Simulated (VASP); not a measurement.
**CoSi2: single point with PBEsol**

The system is CoSi2.

```
Co Si
1.0
     2.65625    2.65625    0.00000
    -2.65625    2.65625    0.00000
     0.00000    0.00000    5.31251
Co Si
2 4
Direct
  0.00000 0.00000 0.00000
  0.50000 0.50000 0.50000
  0.00000 0.50000 0.75000
  0.50000 0.00000 0.75000
  0.50000 0.00000 0.25000
  0.00000 0.50000 0.25000
```

```yaml
Program: VASP 6.6.1
Task: single point
Functional: PBEsol
Potentials_or_basis: VASP PAW PBE potentials, release 64 (Co, Si)
Cutoff: 520 eV
k_mesh: 10 × 10 × 8
Occupations: gaussian, width 0.1 eV
Spin: no spin polarisation
Dipole_correction: no
Further_INCAR_settings: ALGO = Normal; EDIFF = 1e-06; NBANDS = 26
```

* Pressure: 0.1 GPa
* Band gap on the k mesh: zero (bands 17 and 18 overlap by 3.18 eV)

Levels at points of the mesh, in eV from the Fermi level:
```csv
k point,band 13,band 14,band 15,band 16,band 17,band 18,band 19,band 20,band 21,band 22
"(0.00, 0.00, 0.00)",-1.98,-1.97,-1.38,1.04,1.69,2.90,3.44,3.44,3.45,3.54
"(0.50, 0.00, 0.00)",-1.56,-1.56,-1.12,-1.12,0.31,0.31,2.55,2.55,4.29,4.29
"(0.50, 0.50, 0.00)",-2.03,-2.03,-1.99,-1.99,-1.37,-1.37,1.70,1.70,2.90,2.90
"(0.00, 0.00, 0.50)",-0.32,-0.32,-0.32,-0.32,-0.23,-0.23,1.55,1.55,3.22,3.22
"(0.50, 0.00, 0.50)",-1.69,-1.69,-0.46,-0.46,-0.46,-0.46,2.74,2.74,3.51,3.51
"(0.50, 0.50, 0.50)",-2.03,-2.03,-1.50,-1.50,-0.69,-0.69,3.76,3.76,3.76,3.76
```

Run time: 110 s on 1 thread of Intel(R) Xeon(R) Platinum 8488C (Sapphire Rapids) (shared host), peak memory 0.3 GiB.

Caveat: the PAW data sets were made with another functional, which shifts forces and pressure a little. Spin polarisation is off, so any magnetic state and its effect on volume and gap are missing.
